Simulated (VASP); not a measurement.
Set up this calculation in VASP 6.6.1, as the native input.

```
Task                   : single point
Functional             : PBE
Potentials or basis    : VASP PAW PBE potentials, release 64 (Ce, O)
Cutoff                 : 520 eV
k mesh                 : 9 × 9 × 9
Occupations            : fermi-dirac, width 0.0612256 eV
Spin                   : no spin polarisation
Dipole correction      : no
Further INCAR settings : ALGO = Normal; EDIFF = 1e-06; NBANDS = 23
```

The structure of CeO3 (ReO3 type) lies in POSCAR:

```
CeO3
1.0
    4.3956921336      0.0000000000      0.0000000000
    0.0000000000      4.3956921336      0.0000000000
    0.0000000000      0.0000000000      4.3956921336
Ce O
1 3
Direct
    0.0000000000      0.0000000000      0.0000000000
    0.5000000000      0.0000000000      0.0000000000
    0.0000000000      0.5000000000      0.0000000000
    0.0000000000      0.0000000000      0.5000000000
```

These files were run (other wordings do the same):

INCAR

```
SYSTEM = CeO3
PREC     = Accurate       ! precision mode
ENCUT    = 520            ! plane-wave cutoff, eV
EDIFF    = 1E-6           ! SCF threshold, eV
ISMEAR   = -1             ! smearing method
SIGMA    = 0.06122561905347299 ! smearing width, eV
LREAL    = .FALSE.        ! projectors in reciprocal space
LASPH    = .TRUE.         ! aspherical terms in the spheres
NELM     = 80             ! most SCF steps
ALGO     = Normal         ! electronic algorithm
ISIF     = 2              ! what is computed and relaxed
LWAVE    = .FALSE.        ! write WAVECAR
LCHARG   = .TRUE.         ! write CHGCAR
GGA      = PE             ! functional
LELF     = .TRUE.         ! ELF
LVHAR    = .TRUE.       
NBANDS   = 23             ! bands
```

KPOINTS

```
regular mesh
0
G
  9 9 9
  0 0 0
```

Potentials or basis: VASP PAW PBE potentials, release 64 (Ce, O).

Launch:

```console
$ cat potpaw_PBE.64/Ce/POTCAR potpaw_PBE.64/O/POTCAR > POTCAR
$ mpirun -np 1 vasp_std > vasp.out
```

It gave:

```yaml
Pressure: -1.9 GPa
Band_gap_on_the_k_mesh: zero (band 15 reaches -0.89 eV, above the bottom of band 16 at -1.43 eV)
```

Caveat: spin-orbit coupling is left out, which moves the levels of the heavy elements; the run has no spin polarisation; without U or exact exchange the f levels are misplaced, which can close gaps and shift moments and volumes.

Run time: 72 s on 1 thread of Intel(R) Xeon(R) Platinum 8488C (Sapphire Rapids), on a shared host, peak memory 0.24 GiB.
